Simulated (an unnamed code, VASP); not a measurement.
## One calculation of TiCd, two programs

```
Ti Cd
1.0
     2.90400    0.00000    0.00000
     0.00000    2.90400    0.00000
     0.00000    0.00000    8.77492
Ti Cd
2 2
Direct
  0.00000 0.50000 0.60800
  0.50000 0.00000 0.39200
  0.00000 0.50000 0.13000
  0.50000 0.00000 0.87000
```

Change from the starting cell: zz strain of -2 %.

Alike in both runs: task single point; functional PBEsol; k mesh 11 × 11 × 4; occupations fermi-dirac, width 0.08 eV; no spin polarisation.

|  | VASP | unnamed code |
| --- | --- | --- |
| version | VASP 6.6.1 | unnamed code |
| potentials or method | VASP PAW PBE potentials, release 64 (Ti_sv, Cd), cutoff 520 eV | all-electron LAPW, scalar-relativistic |

|  | VASP | unnamed code | unnamed code less VASP |
| --- | --- | --- | --- |
| pressure (GPa) | -1.2 | -1.4 | -0.26 |
| traceless stress, the component that is largest in VASP (GPa) | 1.11 | 1.16 | +0.043 |
| rms of the force components (eV/Å) | 0.137 | 0.141 | +0.0038 |

VASP's potentials were made for PBE, not for PBEsol. Atom by atom the forces differ by 0.012 eV/Å (rms over components). The unnamed code ran all-electron here, and VASP with PAW potentials.

How long it took:

|  | VASP | unnamed code |
| --- | --- | --- |
| wall time | not given | 68 s |
| run on | 1 core | 1 thread |
| processor | virtual AMD Turin | Arm Neoverse V1 |
| launch command | `mpirun -np 1 vasp_std > vasp.out` | `dft run input.yaml --threads 1 --pin off --max-ram 4096MiB --backend cpu --events-out ev --progress --plain --runs-dir out` |

Each time is that of a single run on a host shared with other jobs, which can slow it. A time includes anything else that the run computed. The unnamed code was a development build. These times show the scale of the cost.
